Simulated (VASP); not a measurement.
The system is TePt3W.

```
CELL_PARAMETERS angstrom
-4.63744 0.03143 0.50354
0.37233 4.66642 -0.04866
0.18334 -0.51924 -9.20589
ATOMIC_POSITIONS crystal
Te 0.14444 0.05346 0.96554
Te 0.06834 0.01332 0.46863
Pt 0.86130 0.48902 0.32310
Pt 0.94782 0.43842 0.66138
Pt 0.42275 0.57827 0.50975
Pt 0.56057 0.69326 0.02284
Pt 0.52689 0.97972 0.29758
Pt 0.69786 0.92444 0.75399
W 0.31268 0.43189 0.21050
W 0.45734 0.39820 0.78668
```

* Program: VASP 6.6.1
* Task: relaxation of cell and atoms
* Functional: PBE
* Potentials or basis: VASP PAW PBE potentials, release 64 (Te, Pt, W_sv)
* Cutoff: 600 eV
* k mesh: 4 × 4 × 2
* Occupations: gaussian, width 0.1 eV
* Spin: no spin polarisation

At the start: pressure 0.8 GPa; volume 19.89 Å³/atom.

Q: How do energy, volume and symmetry change on relaxing?

A: Over 21 steps the energy falls by 14.6 meV/atom and the volume is 20.07 Å³/atom (+0.9 %); space group P1 (No. 1, to 0.1 Å) before and after.

The path:
| step | energy change (eV) | largest force (eV/Å) | pressure (GPa) | volume (Å³) |
| --- | --- | --- | --- | --- |
| 1 | 0.0000 | 0.3665 | 0.80 | 198.91 |
| 2 | -0.0142 | 0.4127 | -1.61 | 201.78 |
| 3 | -0.0159 | 0.3997 | -1.04 | 201.07 |
| 4 | -0.0329 | 0.4091 | -0.61 | 200.63 |
| 5 | -0.0467 | 0.4203 | 0.28 | 199.81 |
| 6 | -0.0650 | 0.3848 | 0.25 | 199.89 |
| 7 | -0.0975 | 0.3520 | 0.22 | 200.14 |
| 8 | -0.0994 | 0.4107 | 0.24 | 200.23 |
| 9 | -0.1180 | 0.2655 | -0.41 | 201.09 |
| 10 | -0.1196 | 0.2444 | -0.64 | 201.42 |
| 11 | -0.1266 | 0.2389 | 0.95 | 199.66 |
| 12 | -0.1273 | 0.2071 | 0.58 | 200.06 |
| 13 | -0.1368 | 0.1277 | 0.14 | 200.57 |
| 14 | -0.1382 | 0.1478 | -0.10 | 200.84 |
| 15 | -0.1423 | 0.0868 | 0.03 | 200.68 |
| 16 | -0.1434 | 0.0960 | 0.15 | 200.54 |
| 17 | -0.1449 | 0.0645 | -0.27 | 201.05 |
| 18 | -0.1449 | 0.0662 | -0.24 | 201.00 |
| 19 | -0.1451 | 0.0957 | 0.31 | 200.38 |
| 20 | -0.1455 | 0.0479 | 0.06 | 200.66 |
| 21 | -0.1459 | 0.0284 | 0.02 | 200.69 |

Final structure:
```
CELL_PARAMETERS angstrom
-4.61836 0.04737 0.54632
0.35714 4.71024 -0.03766
0.26440 -0.55288 -9.25032
ATOMIC_POSITIONS crystal
Te 0.15518 0.05703 0.96821
Te 0.09680 0.04971 0.45169
Pt 0.84947 0.50343 0.32786
Pt 0.93592 0.41353 0.65993
Pt 0.41608 0.60232 0.52073
Pt 0.55119 0.67368 0.02262
Pt 0.53209 0.97622 0.28979
Pt 0.70286 0.90720 0.76117
W 0.30172 0.43534 0.21352
W 0.45869 0.38155 0.78447
```

The PBE cell relaxation behind this (10 atoms in its input) needed 59 min on one MPI rank of Intel Xeon 6975P-C (Granite Rapids). The command was `mpirun -np 1 vasp_std > vasp.out`. The host was shared, so the time is rough.
